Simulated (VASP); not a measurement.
# LiBe16 (a cell with a defect) in VASP: further runs

The runs below take LiBe16 (a cell with a defect) through single point, with PBE.

Everything below comes from runs of VASP 6.6.1. Logs are shortened: lines on timing, memory, paths and dates and some standing lists are left out, and cuts for length are marked.

### Step 1. The cell of the first run

The cell holds a defect, 17 atoms: a = 4.580 Å, b = 3.966 Å, c = 7.177 Å, α = 90.00°, β = 90.00°, γ = 90.00°.

### Step 2. Single point, PBE

Contents of INCAR:

```
SYSTEM = LiBe16
ALGO = Normal ; EDIFF = 1E-7
ENCUT = 520 ; GGA = PE
ISIF = 2 ; ISMEAR = 0
LASPH = .True. ; LCHARG = .False.
LREAL = Auto ; LWAVE = .False.
NBANDS = 32 ; NELM = 100
PREC = Accurate ; SIGMA = 0.1
```

Contents of KPOINTS:

```
k-points
0
Gamma
  4 4 3
  0 0 0
```

Contents of POSCAR:

```
LiBe16
1.0
   -2.2900000000     -3.9663960000      0.0000000000
    3.4350000000     -1.9831980000      0.0000000000
    0.0000000000      0.0000000000      7.1768600000
Be Li
16 1
Direct
    0.7412835392      0.4893385873     -0.0014334162
    0.5103750820      0.2983994000      0.2431965525
    0.7417228340      0.4889411334      0.4883545480
    0.5744808775      0.2919540717      0.7436524458
    0.5120800353     -0.0162796255     -0.0018323060
    0.2664480048      0.7841549319      0.2427211098
    0.5116591116     -0.0162900320      0.4878136559
    0.1892596889      1.1106436176      0.7422554681
    0.2553326739      0.4283161672     -0.0028117836
    0.0079872448      0.2904907982      0.2430782000
    0.2551561013      0.4286341474      0.4889831191
   -0.0232630962      0.4972500496      0.7438173391
    0.0168360075     -0.0722659637     -0.0039355766
    0.7623919896      0.8056628939      0.2430003707
    0.0169427549     -0.0723132512      0.4888907216
    0.7819029466      0.8910074265      0.7424217800
    0.3763154043      0.7017675478      0.7430981718
```

Potentials or basis: VASP PAW PBE potentials, release 64 (Be, Li_sv).

Run with:

```bash
$ cat potpaw_PBE.64/Be/POTCAR potpaw_PBE.64/Li_sv/POTCAR > POTCAR
$ mpirun -np 1 vasp_std > vasp.out
```

OUTCAR:

```text
SYSTEM = LiBe16
   EDIFF = 1E-7
   ENCUT = 520
   GGA = PE
   ISIF = 2
   ISMEAR = 0
   LASPH = .True.
   LREAL = Auto
   NELM = 100
   PREC = Accurate

 ion  position               nearest neighbor table
   1  0.741  0.489  0.999-  12 2.12   4 2.13  13 2.15  14 2.16   2 2.19   5 2.22   9 2.24   5 2.26
                            10 2.28   9 2.37
   2  0.510  0.298  0.243-   7 2.15   5 2.16  11 2.18   9 2.18   1 2.19   3 2.19   6 2.23  14 2.27
                            10 2.28  10 2.30  14 2.32   6 2.33
   3  0.742  0.489  0.488-  12 2.13   4 2.13  15 2.15  14 2.17   2 2.19   7 2.23  11 2.24   7 2.26
                            10 2.28  11 2.36
   4  0.574  0.292  0.744-  16 1.85  17 1.86   8 1.91  12 2.01   1 2.13   3 2.13   5 2.22   7 2.22

   5  0.512  0.984  0.998-   9 2.12   2 2.16  14 2.21   4 2.22   1 2.22   6 2.23  17 2.23  16 2.24
                             1 2.26  13 2.28  13 2.32
   6  0.266  0.784  0.243-  15 2.18  13 2.18   2 2.23   5 2.23   7 2.23   9 2.26  11 2.26  14 2.27
                            10 2.29  14 2.31   2 2.33  10 2.33
   7  0.512  0.984  0.488-  11 2.12   2 2.15  14 2.21   4 2.22   3 2.23   6 2.23  17 2.23  16 2.24
                             3 2.26  15 2.28  15 2.32
   8  0.189  0.111  0.742-  12 1.82  17 1.83   4 1.91  16 2.06  15 2.11  13 2.11  11 2.23   9 2.24
[... 9 lines left out ...]
  13  0.017  0.928  0.996-   8 2.11  16 2.12   1 2.15  14 2.18   6 2.18   9 2.26   9 2.27   5 2.28
                            10 2.28   5 2.32
  14  0.762  0.806  0.243-   1 2.16   3 2.17  15 2.17  13 2.18   5 2.21   7 2.21  10 2.23   2 2.27
                             6 2.27   6 2.31   2 2.32  10 2.33
  15  0.017  0.928  0.489-   8 2.11  16 2.12   3 2.15  14 2.17   6 2.18  11 2.26  11 2.27   7 2.28
                            10 2.28   7 2.32
  16  0.782  0.891  0.742-  12 1.80   4 1.85  17 2.00   8 2.06  15 2.12  13 2.12   7 2.24   5 2.24

  17  0.376  0.702  0.743-   8 1.83   4 1.86  12 2.00  16 2.00  11 2.19   9 2.19   5 2.23   7 2.23

  LATTYP: Found a simple orthorhombic cell.
 ALAT       =     3.9663962620
 B/A-ratio  =     1.1547004875
 C/A-ratio  =     1.8094157835

  Lattice vectors:

 A1 = (  -3.4350000000,   1.9831980000,   0.0000000000)
 A2 = (  -2.2900000000,  -3.9663960000,   0.0000000000)
 A3 = (   0.0000000000,   0.0000000000,   7.1768600000)

Analysis of symmetry for initial positions (statically):
=====================================================================
 Subroutine PRICEL returns:
 Original cell was already a primitive cell.

 Routine SETGRP: Setting up the symmetry group for a
 simple orthorhombic supercell.

 Subroutine GETGRP returns: Found  1 space group operations
 (whereof  1 operations were pure point group operations)
 out of a pool of  8 trial point group operations.

The static configuration has the point symmetry C_1 .

Analysis of symmetry for dynamics (positions and initial velocities):
=====================================================================
 Subroutine PRICEL returns:
 Original cell was already a primitive cell.

 Routine SETGRP: Setting up the symmetry group for a
 simple orthorhombic supercell.

 Subroutine GETGRP returns: Found  1 space group operations
 (whereof  1 operations were pure point group operations)
 out of a pool of  8 trial point group operations.

The dynamic configuration has the point symmetry C_1 .

 Subroutine INISYM returns: Found  1 space group operations
 (whereof  1 operations are pure point group operations),
 and found     1 'primitive' translations

----------------------------------------------------------------------------------------

                                     Primitive cell

  volume of cell :     130.3755

  direct lattice vectors                    reciprocal lattice vectors
    -2.290000000 -3.966396000  0.000000000    -0.109170306 -0.189088533  0.000000000
     3.435000000 -1.983198000  0.000000000     0.218340611 -0.126059022  0.000000000
     0.000000000  0.000000000  7.176860000     0.000000000  0.000000000  0.139336702

  length of vectors
     4.579999697  3.966396262  7.176860000     0.218340626  0.252118027  0.139336702

  position of ions in fractional coordinates (direct lattice)
     0.741283539  0.489338587  0.998566584
     0.510375082  0.298399400  0.243196553
     0.741722834  0.488941133  0.488354548
     0.574480878  0.291954072  0.743652446
     0.512080035  0.983720375  0.998167694
     0.266448005  0.784154932  0.242721110
[... 9 lines left out ...]
     0.781902947  0.891007427  0.742421780
     0.376315404  0.701767548  0.743098172

  ion indices of the primitive-cell ions
   primitive index   ion index
                 1           1
                 2           2
                 3           3
                 4           4
                 5           5
                 6           6
[... 9 lines left out ...]
                16          16
                17          17

----------------------------------------------------------------------------------------

 KPOINTS: k-points

Automatic generation of k-mesh.
 Grid dimensions read from file:
 generate k-points for:    4    4    3

 Generating k-lattice:

  Cartesian coordinates                     Fractional coordinates (reciprocal lattice)
    -0.027292576 -0.047272133  0.000000000     0.250000000  0.000000000  0.000000000
     0.054585153 -0.031514755  0.000000000     0.000000000  0.250000000  0.000000000
     0.000000000  0.000000000  0.046445567     0.000000000  0.000000000  0.333333333

  Length of vectors
     0.054585156  0.063029507  0.046445567

  Shift w.r.t. Gamma in fractional coordinates (k-lattice)
     0.000000000  0.000000000  0.000000000

 Subroutine IBZKPT returns following result:
 ===========================================

 Found     26 irreducible k-points:

 Following reciprocal coordinates:
            Coordinates               Weight
  0.000000  0.000000  0.000000      1.000000
  0.250000  0.000000  0.000000      2.000000
  0.500000  0.000000  0.000000      1.000000
  0.000000  0.250000  0.000000      2.000000
  0.250000  0.250000  0.000000      2.000000
 -0.250000  0.250000  0.000000      2.000000
[... 16 lines left out ...]
  0.000000  0.500000  0.333333      2.000000
  0.250000  0.500000  0.333333      2.000000
 [... further k-points ...]
   k-points           NKPTS =     26   k-points in BZ     NKDIM =     26   number of bands    NBANDS=     32
   number of dos      NEDOS =    301   number of ions     NIONS =     17
   total plane-waves  NPLWV =  58320
   dimension x,y,z NGX =    36 NGY =   30 NGZ =   54
   dimension x,y,z NGXF=    72 NGYF=   60 NGZF=  108
   ions per type =              16   1
   NGX,Y,Z   is equivalent  to a cutoff of  13.07, 12.57, 12.51 a.u.
   NGXF,Y,Z  is equivalent  to a cutoff of  26.13, 25.15, 25.02 a.u.
 SYSTEM =  LiBe16
   PREC   = accura    normal or accurate (medium, high low for compatibility)
   ISTART =      0    job   : 0-new  1-cont  2-samecut
   ICHARG =      2    charge: 1-file 2-atom 10-const
   ISPIN  =      1    spin polarized calculation?
   LNONCOLLINEAR =      F non collinear calculations
   LSORBIT =      F    spin-orbit coupling
   LASPH  =      T    aspherical Exc in radial PAW
   ENCUT  =  520.0 eV  38.22 Ry    6.18 a.u.   8.52  7.37 13.34*2*pi/ulx,y,z
   NELM   =    100;   NELMIN=  2; NELMDL= -5     # of ELM steps
   EDIFF  = 0.1E-06   stopping-criterion for ELM
   LREAL  =      T    real-space projection
   EDIFFG = 0.1E-05   stopping-criterion for IOM
   NSW    =      0    number of steps for IOM
   IBRION =     -1    ionic relax: 0-MD 1-quasi-New 2-CG
   NFREE  =      0    steps in history (QN), initial steepest desc. (CG)
   ISIF   =      2    stress and relaxation
   ISYM   =      2    0-nonsym 1-usesym 2-fastsym
   POTIM  = 0.5000    time-step for ionic-motion
   TEBEG  =    0.0;   TEEND  =   0.0 temperature during run
   PSTRESS=    0.0 pullay stress
   NELECT =      35.0000    total number of electrons
   NUPDOWN=      -1.0000    fix difference up-down
   EMIN   =  10.00;   EMAX   =-10.00  energy-range for DOS
   EFERMI =   0.00;   METHOD = LEGACY
   ISMEAR =     0;   SIGMA  =   0.10  broadening in eV -4-tet -1-fermi 0-gaus
   EFERMI_NEDOS =   21; number of points for ismear=-14 and -15
   IALGO  =     38    algorithm
   IMIX   =      4    mixing-type and parameters
     AMIX     =   0.40;   BMIX     =  1.00
     AMIX_MAG =   1.60;   BMIX_MAG =  1.00
  volume/ion in A,a.u.               =       7.67        51.75
  Fermi-wavevector in a.u.,A,eV,Ry     =   1.056085  1.995711 15.174786  1.115315
  Thomas-Fermi vector in A             =   2.191307
   LORBIT       =      0    0 simple, 1 ext, 2 COOP (PROOUT), +10 PAW based schemes
   GGA     = PE    functional components
   LHFCALC =     F    Hartree Fock is set to
   AEXX    =    0.0000 exact exchange contribution
   IVDW    =     0    specifies the selected vdW correction
   LEPSILON=     F    determine dielectric tensor
   LRPA    =     F    only Hartree local field effects (RPA)
 non-spin polarized calculation
 Gauss-broadening in eV      SIGMA  =   0.10
  energy-cutoff  :      520.00
  volume of cell :      130.38
 maximum number of plane-waves:      3529
 NGX is ok and might be reduce to    36

 number of electron      34.9999999 magnetization

 Free energy of the ion-electron system (eV)
  ---------------------------------------------------
  ext. energy  EPLUGINS =         0.00000000
  ---------------------------------------------------
  free energy    TOTEN  =       -57.51287399 eV

  energy without entropy =      -57.49435430  energy(sigma->0) =      -57.50361414

 E-fermi :   7.2742     XC(G=0): -10.6558

 val. band max:        7.2664956949   @ k =   0.0000   0.5000   0.3333
 cond. band min:       7.2929471636   @ k =   0.2500   0.2500   0.0000
 fundamental gap:      0.0264514687
 Fermi energy:         7.2741782762

 k-point     1 :       0.0000    0.0000    0.0000
  band No.  band energies     occupation
      1     -38.8813      2.00000
      2      -4.0518      2.00000
      3      -2.1114      2.00000
      4      -1.8824      2.00000
      5       0.9819      2.00000
      6       1.1275      2.00000
[... 757 lines left out ...]
     28      13.3220      0.00000
     29      13.4243      0.00000

 [... further k-points ...]

 [bands above 29 left out]

------------------------ aborting loop because EDIFF is reached ----------------------------------------

  FORCE on cell =-STRESS in cart. coord.  units (eV):
  Direction    XX          YY          ZZ          XY          YZ          ZX
  --------------------------------------------------------------------------------------
  -------------------------------------------------------------------------------------
  Total       18.7130320      7.1400941      2.5194999     -0.5348007      0.0037908      0.0090221
  in kB      229.9633992     87.7442148     30.9619922     -6.5721358      0.0465851      0.1108720
  external PRESSURE =     116.2232021 kB  Pullay stress =       0.0000000 kB

 VOLUME and BASIS-vectors are now :
 -----------------------------------------------------------------------------
  energy-cutoff  :      520.00
  volume of cell :      130.38
      direct lattice vectors                 reciprocal lattice vectors
    -2.290000000 -3.966396000  0.000000000    -0.109170306 -0.189088533  0.000000000
     3.435000000 -1.983198000  0.000000000     0.218340611 -0.126059022  0.000000000
     0.000000000  0.000000000  7.176860000     0.000000000  0.000000000  0.139336702

 POSITION                                       TOTAL-FORCE (eV/Angst)
 -----------------------------------------------------------------------------------
     -0.01666     -3.91068      7.16657        -0.004276     -0.002296      0.001780
     -0.14376     -2.61613      1.74539        -0.003942     -0.001088     -0.000365
     -0.01903     -3.91163      3.50485        -0.000952      0.001187     -0.003080
     -0.31270     -2.85762      5.33709        -0.015786      0.004821     -0.006756
      2.20642     -3.98202      7.16371        -0.002912     -0.001053      0.002691
      2.08341     -2.61197      1.74198         0.001625     -0.003073      0.003913
[... 9 lines left out ...]
      1.27005     -4.86838      5.32826         0.010792     -0.011503      0.000900
      1.54881     -2.88436      5.33311        -0.009676      0.001405     -0.004745
 -----------------------------------------------------------------------------------
    total drift:                               -0.009419      0.004414     -0.004065

  FREE ENERGIE OF THE ION-ELECTRON SYSTEM (eV)
  ---------------------------------------------------
  free  energy   TOTEN  =       -57.5128739894 eV

  energy  without entropy=      -57.4943543005  energy(sigma->0) =      -57.50361414
```

It took 90 s on 1 thread of Intel Xeon 6975P-C (Granite Rapids), shared host; peak memory 0.26 GiB.

Results:

```yaml
Free_energy: -57.5129 eV
Largest_force: 0.018 eV/Å
Band_gap_on_the_k_mesh: zero (an odd number of electrons rules out a gap without spin polarisation)
```

Forces on the atoms (eV/Å):
```
Be  -0.004 -0.002  0.002
Be  -0.004 -0.001  0.000
Be  -0.001  0.001 -0.003
Be  -0.016  0.005 -0.007
Be  -0.003 -0.001  0.003
Be   0.002 -0.003  0.004
Be  -0.006 -0.003  0.006
Be   0.014  0.001  0.005
Be   0.005  0.006  0.001
Be   0.006  0.003 -0.004
Be   0.006  0.001 -0.008
Be  -0.008  0.011 -0.002
Be   0.002 -0.001  0.007
Be   0.003 -0.003  0.000
Be   0.003 -0.003  0.001
Be   0.011 -0.012  0.001
Li  -0.010  0.001 -0.005
```

Caveat: the k points lie up to 0.40 Å⁻¹ apart, too coarse for converged energies and pressures of a metal; the cutoff is under 1.25 times the usual one of these potentials, so pressure, stress and relaxed cells hold a basis-set (Pulay) error.

(Part 1 of 2 ends here.)

The gap in the log of VASP goes by the Fermi energy; the results here count the filled bands.